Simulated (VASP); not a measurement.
Wanted: the native input for a VASP 6.6.1 run.

* Task: single point
* Functional: LDA
* Potentials or basis: VASP PAW LDA potentials, release 64 (Li_sv)
* Cutoff: 520 eV
* k mesh: 3 × 3 × 3
* Occupations: gaussian, width 0.15 eV
* Spin: no spin polarisation
* Dipole correction: no
* Further INCAR settings: LREAL = Auto; ALGO = Normal; EDIFF = 1e-07; NBANDS = 40

The structure of Li (a cell with a defect) lies in POSCAR:

```
Li
1.0
    6.9800000000      0.0000000000      0.0000000000
    0.0000000000      6.9800000000      0.0000000000
    0.0000000000      0.0000000000      6.9800000000
Li
17
Direct
    0.0477719198     -0.1085904011     -0.0622111748
    0.5204467049     -0.0081637536      0.0089889685
    0.0189932665      0.4988472779      0.0032144699
   -0.0017904011      0.0169631805      0.5167383954
    0.2654535817      0.2350319484      0.2480402579
    0.4839015759      0.5204386819     -0.0034687679
    0.5358945559      0.0261712034      0.4917130372
    0.6933008596      0.3591219198      0.3031065903
    0.0225097421      0.4896717765      0.5161485673
    0.2577540115      0.7594886819      0.2716098854
    0.2479306590      0.2215603152      0.7856184814
    0.4553464183      0.4786803725      0.5457726361
    0.7609160458      0.7495724928      0.2677362464
    0.7523333811      0.2549209169      0.7694090258
    0.3004495702      0.7742634670      0.7075477077
    0.7431892550      0.7285881089      0.7310987106
   -0.1053712034      0.1264475645      0.1421941261
```

The input as run:

INCAR

```
SYSTEM = Li
PREC = Accurate ; ENCUT = 520
EDIFF = 1E-7 ; ISMEAR = 0
SIGMA = 0.15 ; LREAL = Auto
LASPH = .TRUE. ; NELM = 60
ALGO = Normal ; ISIF = 2
LWAVE = .FALSE. ; LCHARG = .FALSE.
NBANDS = 40
```

KPOINTS

```
regular mesh
0
G
  3 3 3
  0 0 0
```

Potentials or basis: VASP PAW LDA potentials, release 64 (Li_sv).

Launch:

```sh
$ cat potpaw_LDA.64/Li_sv/POTCAR > POTCAR
$ mpirun -np 1 vasp_std > vasp.out
```

Results of the run:

```yaml
Largest_force: 0.016 eV/Å
Band_gap_on_the_k_mesh: zero (an odd number of electrons rules out a gap without spin polarisation)
```

Wall time 8.8 min on 1 thread of Oxide Virtual Turin-like Processor (shared host), peak memory 0.3 GiB.
